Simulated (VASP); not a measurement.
TiC:

```
CELL_PARAMETERS angstrom
0.00000 2.15000 2.15000
2.15000 0.00000 2.15000
2.15000 2.15000 0.00000
ATOMIC_POSITIONS crystal
Ti 0.00000 0.00000 0.00000
C 0.50000 0.50000 0.50000
```

| Item | Value |
| --- | --- |
| Program | VASP 6.6.1 |
| Task | relaxation of cell and atoms |
| Functional | LDA |
| Potentials or basis | VASP PAW LDA potentials, release 64 (Ti_sv, C) |
| Cutoff | 600 eV |
| k mesh | 16 × 16 × 16 |
| Occupations | gaussian, width 0.1 eV |
| Spin | no spin polarisation |

At the start: pressure -6.8 GPa; volume 9.94 Å³/atom.

Task: Where does the relaxation end?

Result: Over 6 steps the energy falls by 5.4 meV/atom and the volume is 9.69 Å³/atom (-2.5 %); space group Fm-3m (No. 225, to 0.1 Å) before and after.

Step by step:
| step | energy change (eV) | largest force (eV/Å) | pressure (GPa) | volume (Å³) |
| --- | --- | --- | --- | --- |
| 1 | 0.0000 | 0.0000 | -6.76 | 19.88 |
| 2 | 0.0115 | 0.0000 | 10.75 | 18.69 |
| 3 | -0.0108 | 0.0000 | -0.07 | 19.38 |
| 4 | -0.0108 | 0.0000 | 0.07 | 19.37 |
| 5 | -0.0108 | 0.0000 | -0.09 | 19.38 |
| 6 | -0.0108 | 0.0000 | -0.02 | 19.38 |

Final structure:
```xyz
2
Lattice="0.0000 2.1319 2.1319 2.1319 0.0000 2.1319 2.1319 2.1319 0.0000" Properties=species:S:1:pos:R:3 pbc="T T T"
Ti    2.1319    2.1319    0.0000
C     2.1319    2.1319    2.1319
```

The LDA cell relaxation behind this (2 atoms in its input) took 94 s of wall time on one MPI rank of Intel Xeon 8481C. Launch command: `mpirun -np 1 vasp_std > vasp.out`. The host was shared with other jobs.
